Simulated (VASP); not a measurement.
# Pt (Fm-3m) in VASP: further runs

The runs below take Pt through relaxation of cell and atoms, single point, with PBE.

All numbers are computed with VASP 6.6.1; they aren't measurements. Logs are shortened: lines on timing, memory, paths and dates and some standing lists are left out, and cuts for length are marked.

### Step 1. The cell of the first run

Symmetry: Fm-3m, No. 225, cubic system. The conventional cell has a = 4.007 Å, b = 4.007 Å, c = 4.007 Å, α = 90.00°, β = 90.00°, γ = 90.00°. Within 3.7 Å of Pt (site symmetry m-3m) lie 12 Pt at 2.83 Å.

### Step 2. Relaxation of cell and atoms, PBE

Contents of INCAR:

```
SYSTEM = Pt
  PREC = Accurate
  ENCUT = 500
  EDIFF = 1E-7
  ISMEAR = 0
  SIGMA = 0.1
  LREAL = .FALSE.
  LASPH = .TRUE.
  NELM = 120
  ALGO = Normal
  ISIF = 3
  LWAVE = .FALSE.
  LCHARG = .FALSE.
  GGA = PE
  IBRION = 2
  NSW = 100
  EDIFFG = -0.005
  GGA_COMPAT = .FALSE.
  NELMIN = 4
```

Contents of KPOINTS:

```
regular mesh
0
G
  18 18 18
  0 0 0
```

Contents of POSCAR:

```
Pt
1.0
    0.0000000000      2.0033524269      2.0033524269
    2.0033524269      0.0000000000      2.0033524269
    2.0033524269      2.0033524269      0.0000000000
Pt
1
Direct
    0.0000000000      0.0000000000      0.0000000000
```

Potentials or basis: VASP PAW PBE potentials, release 64 (Pt).

Run with:

```console
cat potpaw_PBE.64/Pt/POTCAR > POTCAR
mpirun -np 1 vasp_std > vasp.out
```

OUTCAR:

```text
SYSTEM = Pt
   PREC = Accurate
   ENCUT = 500
   EDIFF = 1E-7
   ISMEAR = 0
   LREAL = .FALSE.
   LASPH = .TRUE.
   NELM = 120
   ISIF = 3
   GGA = PE
   IBRION = 2
   NSW = 100
   EDIFFG = -0.005
   NELMIN = 4

 ion  position               nearest neighbor table
   1  0.000  0.000  0.000-

  LATTYP: Found a face centered cubic cell.
 ALAT       =     4.0067048538

  Lattice vectors:

 A1 = (   0.0000000000,   2.0033524269,   2.0033524269)
 A2 = (   2.0033524269,   0.0000000000,   2.0033524269)
 A3 = (   2.0033524269,   2.0033524269,   0.0000000000)

Analysis of symmetry for initial positions (statically):
=====================================================================
 Subroutine PRICEL returns:
 Original cell was already a primitive cell.

 Routine SETGRP: Setting up the symmetry group for a
 face centered cubic supercell.

 Subroutine GETGRP returns: Found 48 space group operations
 (whereof 48 operations were pure point group operations)
 out of a pool of 48 trial point group operations.

The static configuration has the point symmetry O_h .

Analysis of symmetry for dynamics (positions and initial velocities):
=====================================================================
 Subroutine PRICEL returns:
 Original cell was already a primitive cell.

 Routine SETGRP: Setting up the symmetry group for a
 face centered cubic supercell.

 Subroutine GETGRP returns: Found 48 space group operations
 (whereof 48 operations were pure point group operations)
 out of a pool of 48 trial point group operations.

The dynamic configuration has the point symmetry O_h .

 Subroutine INISYM returns: Found 48 space group operations
 (whereof 48 operations are pure point group operations),
 and found     1 'primitive' translations

----------------------------------------------------------------------------------------

                                     Primitive cell

  volume of cell :      16.0806

  direct lattice vectors                    reciprocal lattice vectors
     0.000000000  2.003352427  2.003352427    -0.249581648  0.249581648  0.249581648
     2.003352427  0.000000000  2.003352427     0.249581648 -0.249581648  0.249581648
     2.003352427  2.003352427  0.000000000     0.249581648  0.249581648 -0.249581648

  length of vectors
     2.833168172  2.833168172  2.833168172     0.432288095  0.432288095  0.432288095

  position of ions in fractional coordinates (direct lattice)
     0.000000000  0.000000000  0.000000000

  ion indices of the primitive-cell ions
   primitive index   ion index
                 1           1

----------------------------------------------------------------------------------------

 KPOINTS: regular mesh

Automatic generation of k-mesh.
 Grid dimensions read from file:
 generate k-points for:   18   18   18

 Generating k-lattice:

  Cartesian coordinates                     Fractional coordinates (reciprocal lattice)
    -0.013865647  0.013865647  0.013865647     0.055555556  0.000000000  0.000000000
     0.013865647 -0.013865647  0.013865647     0.000000000  0.055555556  0.000000000
     0.013865647  0.013865647 -0.013865647     0.000000000  0.000000000  0.055555556

  Length of vectors
     0.024016005  0.024016005  0.024016005

  Shift w.r.t. Gamma in fractional coordinates (k-lattice)
     0.000000000  0.000000000  0.000000000

 Subroutine IBZKPT returns following result:
 ===========================================

 Found    195 irreducible k-points:

 Following reciprocal coordinates:
            Coordinates               Weight
  0.000000  0.000000  0.000000      1.000000
  0.055556  0.000000  0.000000      8.000000
  0.111111  0.000000  0.000000      8.000000
  0.166667  0.000000  0.000000      8.000000
  0.222222  0.000000  0.000000      8.000000
  0.277778  0.000000  0.000000      8.000000
[... 16 lines left out ...]
 -0.277778  0.055556  0.000000     24.000000
 -0.222222  0.055556  0.000000     24.000000
 [... further k-points ...]
   k-points           NKPTS =    195   k-points in BZ     NKDIM =    195   number of bands    NBANDS=      9
   number of dos      NEDOS =    301   number of ions     NIONS =      1
   total plane-waves  NPLWV =  13824
   dimension x,y,z NGX =    24 NGY =   24 NGZ =   24
   dimension x,y,z NGXF=    48 NGYF=   48 NGZF=   48
   ions per type =               1
   NGX,Y,Z   is equivalent  to a cutoff of  14.08, 14.08, 14.08 a.u.
   NGXF,Y,Z  is equivalent  to a cutoff of  28.17, 28.17, 28.17 a.u.
 SYSTEM =  Pt
   PREC   = accura    normal or accurate (medium, high low for compatibility)
   ISTART =      0    job   : 0-new  1-cont  2-samecut
   ICHARG =      2    charge: 1-file 2-atom 10-const
   ISPIN  =      1    spin polarized calculation?
   LNONCOLLINEAR =      F non collinear calculations
   LSORBIT =      F    spin-orbit coupling
   LASPH  =      T    aspherical Exc in radial PAW
   ENCUT  =  500.0 eV  36.75 Ry    6.06 a.u.   5.17  5.17  5.17*2*pi/ulx,y,z
   NELM   =    120;   NELMIN=  4; NELMDL= -5     # of ELM steps
   EDIFF  = 0.1E-06   stopping-criterion for ELM
   LREAL  =      F    real-space projection
   EDIFFG = -.5E-02   stopping-criterion for IOM
   NSW    =    100    number of steps for IOM
   IBRION =      2    ionic relax: 0-MD 1-quasi-New 2-CG
   NFREE  =      1    steps in history (QN), initial steepest desc. (CG)
   ISIF   =      3    stress and relaxation
   ISYM   =      2    0-nonsym 1-usesym 2-fastsym
   POTIM  = 0.5000    time-step for ionic-motion
   TEBEG  =    0.0;   TEEND  =   0.0 temperature during run
   PSTRESS=    0.0 pullay stress
   NELECT =      10.0000    total number of electrons
   NUPDOWN=      -1.0000    fix difference up-down
   EMIN   =  10.00;   EMAX   =-10.00  energy-range for DOS
   EFERMI =   0.00;   METHOD = LEGACY
   ISMEAR =     0;   SIGMA  =   0.10  broadening in eV -4-tet -1-fermi 0-gaus
   EFERMI_NEDOS =   21; number of points for ismear=-14 and -15
   IALGO  =     38    algorithm
   IMIX   =      4    mixing-type and parameters
     AMIX     =   0.40;   BMIX     =  1.00
     AMIX_MAG =   1.60;   BMIX_MAG =  1.00
  volume/ion in A,a.u.               =      16.08       108.52
  Fermi-wavevector in a.u.,A,eV,Ry     =   1.397357  2.640622 26.566838  1.952607
  Thomas-Fermi vector in A             =   2.520621
   LORBIT       =      0    0 simple, 1 ext, 2 COOP (PROOUT), +10 PAW based schemes
   GGA     = PE    functional components
   LHFCALC =     F    Hartree Fock is set to
   AEXX    =    0.0000 exact exchange contribution
   IVDW    =     0    specifies the selected vdW correction
   LEPSILON=     F    determine dielectric tensor
   LRPA    =     F    only Hartree local field effects (RPA)
 conjugate gradient relaxation of ions
 non-spin polarized calculation
 Gauss-broadening in eV      SIGMA  =   0.10
  energy-cutoff  :      500.00
  volume of cell :       16.08
 maximum number of plane-waves:       419
 NGX is ok and might be reduce to    24

--------------------------------------- Ionic step        1  -------------------------------------------

 number of electron      10.0000000 magnetization

 Free energy of the ion-electron system (eV)
  ---------------------------------------------------
  ext. energy  EPLUGINS =         0.00000000
  ---------------------------------------------------
  free energy    TOTEN  =        -6.09016131 eV

  energy without entropy =       -6.07842540  energy(sigma->0) =       -6.08429336

------------------------ aborting loop because EDIFF is reached ----------------------------------------

  FORCE on cell =-STRESS in cart. coord.  units (eV):
  Direction    XX          YY          ZZ          XY          YZ          ZX
  --------------------------------------------------------------------------------------
  -------------------------------------------------------------------------------------
  Total       -0.6787475     -0.6787475     -0.6787475      0.0000000      0.0000000     -0.0000000
  in kB      -67.6264813    -67.6264813    -67.6264813      0.0000000      0.0000000     -0.0000000
  external PRESSURE =     -67.6264813 kB  Pullay stress =       0.0000000 kB
[... 90 lines left out ...]
  energy  without entropy=       -6.0891271555  energy(sigma->0) =       -6.09475387

--------------------------------------- Ionic step        4  -------------------------------------------

 number of electron      10.0000002 magnetization

 Free energy of the ion-electron system (eV)
  ---------------------------------------------------
  ext. energy  EPLUGINS =         0.00000000
  ---------------------------------------------------
  free energy    TOTEN  =        -6.10038708 eV

  energy without entropy =       -6.08914424  energy(sigma->0) =       -6.09476566

 E-fermi :  10.6090     XC(G=0): -13.2829

 val. band max:       10.6087669810   @ k =  -0.3333   0.3889   0.1111
 cond. band min:      10.6198630805   @ k =   0.4444   0.1111   0.0000
 fundamental gap:      0.0110960994
 Fermi energy:        10.6090172805

 k-point     1 :       0.0000    0.0000    0.0000
  band No.  band energies     occupation
      1       0.7781      2.00000
      2       7.0279      2.00000
      3       7.0279      2.00000
      4       7.0279      2.00000
      5       9.0621      2.00000
      6       9.0621      2.00000
      7      25.3402      0.00000
      8      30.1103      0.00000
      9      30.1103      0.00000
[... 265 lines left out ...]
 k-point    24 :      -0.2222    0.0556    0.0000
  band No.  band energies     occupation
      1       2.7679      2.00000
      2       6.5657      2.00000
      3       7.4013      2.00000
      4       7.4650      2.00000
      5       8.8859      2.00000
      6       9.5265      2.00000
      7      24.0993      0.00000
      8      27.0811      0.00000
      9      31.3111      0.00000

 [... further k-points ...]
[... 5 lines left out ...]
  --------------------------------------------------------------------------------------
  -------------------------------------------------------------------------------------
  Total       -0.0015645     -0.0015645     -0.0015645      0.0000000      0.0000000     -0.0000000
  in kB       -0.1605317     -0.1605317     -0.1605317      0.0000000      0.0000000     -0.0000000
  external PRESSURE =      -0.1605317 kB  Pullay stress =       0.0000000 kB
[... 16 lines left out ...]
  FREE ENERGIE OF THE ION-ELECTRON SYSTEM (eV)
  ---------------------------------------------------
  free  energy   TOTEN  =        -6.1003870835 eV

  energy  without entropy=       -6.0891442398  energy(sigma->0) =       -6.09476566

 reached required accuracy - stopping structural energy minimisation
```

Run time: 30 s. Hardware: 1 thread of Intel Xeon 8481C, shared host; peak memory 0.17 GiB.

What came out:

| Property | Result |
| --- | --- |
| Free energy | -6.1004 eV |
| Relaxed volume | 15.61 Å³/atom |
| Relaxed cell | a = 2.806 Å, b = 2.806 Å, c = 2.806 Å, α = 60.00°, β = 60.00°, γ = 60.00° |
| Space group after relaxing (to 0.1 Å) | Fm-3m (No. 225) |
| Energy gained by relaxing | 10.2 meV/atom |
| Ionic steps | 4 |
| Pressure after relaxing | 0.0 GPa |
| Band gap on the k mesh | zero (bands 5 and 6 overlap by 2.10 eV) |

Step by step:
```csv
step,energy change (eV),largest force (eV/Å),pressure (GPa),volume (Å³)
1,0.0000,0.0000,-6.76,16.08
2,0.0549,0.0000,21.25,14.55
3,-0.0102,0.0000,-0.18,15.62
4,-0.0102,0.0000,-0.02,15.61
```

Final structure:
```yaml
crystal:
  lattice:
    - [0.00000, 1.98379, 1.98379]
    - [1.98379, 0.00000, 1.98379]
    - [1.98379, 1.98379, 0.00000]
  atoms:
    - { symbol: Pt, position: [0.00000, 0.00000, 0.00000] }
```

Levels at points of the mesh, in eV from the Fermi level:
| k point | band 2 | band 3 | band 4 | band 5 | band 6 | band 7 | band 8 | band 9 |
| --- | --- | --- | --- | --- | --- | --- | --- | --- |
| (0.00, 0.00, 0.00) | -3.58 | -3.58 | -3.58 | -1.55 | -1.55 | 14.73 | 19.50 | 19.50 |
| (0.50, 0.00, 0.00) | -3.64 | -3.64 | -0.33 | 0.03 | 0.03 | 5.58 | 14.29 | 18.74 |
| (0.50, 0.50, 0.00) | -6.26 | 0.00 | 0.45 | 0.45 | 1.85 | 8.51 | 11.28 | 11.28 |

Caveat: spin-orbit coupling is left out, which moves the levels of the heavy elements.

### Step 3. Single point, PBE

Contents of INCAR:

```
  PREC = Accurate
  ENCUT = 500
  EDIFF = 1E-6
  ISMEAR = 0
  SIGMA = 0.1
  LREAL = False
  LASPH = True
  NELM = 120
  ALGO = Normal
  ISIF = 2
  LWAVE = False
  LCHARG = False
  GGA = PE
  NBANDS = 11
  GGA_COMPAT = False
```

Contents of KPOINTS:

```
Automatic mesh
0
Gamma
  8 8 8
```

POSCAR is that of step 2.

Potentials or basis: VASP PAW PBE potentials, release 64 (Pt).

Run with:

```console
cat potpaw_PBE.64/Pt/POTCAR > POTCAR
mpirun -np 1 vasp_std > vasp.out
```

Wall time 4.9 s (1 thread of Intel Xeon 8481C, shared host); peak memory 0.14 GiB.

Results (log left out):

* Free energy: -6.0747 eV
* Pressure: -7.4 GPa
* Band gap on the k mesh: zero (bands 5 and 6 overlap by 1.99 eV)

Levels at points of the mesh, in eV from the Fermi level:
```tsv
k point	band 3	band 4	band 5	band 6	band 7	band 8
(0.00, 0.00, 0.00)	-3.37	-3.37	-1.44	-1.44	14.88	19.48
(0.50, 0.00, 0.00)	-3.42	-0.14	0.06	0.06	5.42	14.43
(0.50, 0.50, 0.00)	0.03	0.46	0.46	1.98	8.26	11.26
```

Caveat: the cell stands under tension; spin-orbit coupling is left out, which moves the levels of the heavy elements.

The gap in the log of VASP goes by the Fermi energy; the results here count the filled bands.